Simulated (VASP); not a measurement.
**C: single point with PBE**

Crystal: C.

```
C
1.0
     2.51315    0.00000    0.00000
    -1.25658    2.17645    0.00000
     0.00000    0.00000    6.90863
C
4
Direct
  0.00000 0.00000 0.00000
  0.00000 0.00000 0.50000
  0.33333 0.66667 0.00500
  0.66667 0.33333 0.50500
```

```
Program                : VASP 6.6.1
Task                   : single point
Functional             : PBE
Potentials or basis    : VASP PAW PBE potentials, release 64 (C)
Cutoff                 : 600 eV
k mesh                 : 11 × 11 × 4
Occupations            : fermi-dirac, width 0.1 eV
Spin                   : no spin polarisation
Dipole correction      : no
Further INCAR settings : ALGO = Normal; EDIFF = 1e-06; NBANDS = 16
```

- Pressure: -13.2 GPa
- Largest force: 0.577 eV/Å

Forces on the atoms (eV/Å):
```
C    0.000  0.000  0.577
C    0.000  0.000  0.577
C    0.000  0.000 -0.577
C    0.000  0.000 -0.577
```

Stress tensor (GPa, compression positive):
```
-20.86   0.00   0.00
  0.00 -20.85   0.00
  0.00   0.00   2.00
```

Run time: 25 s on 1 thread of Intel(R) Xeon(R) Processor (Emerald Rapids), with other jobs on the host, peak memory 0.16 GiB.

Caveat: the stress differs along the axes, from -21 to 2 GPa; this functional lacks dispersion, which binds layers or chains, so the pressure and a relaxed spacing across them are unreliable.
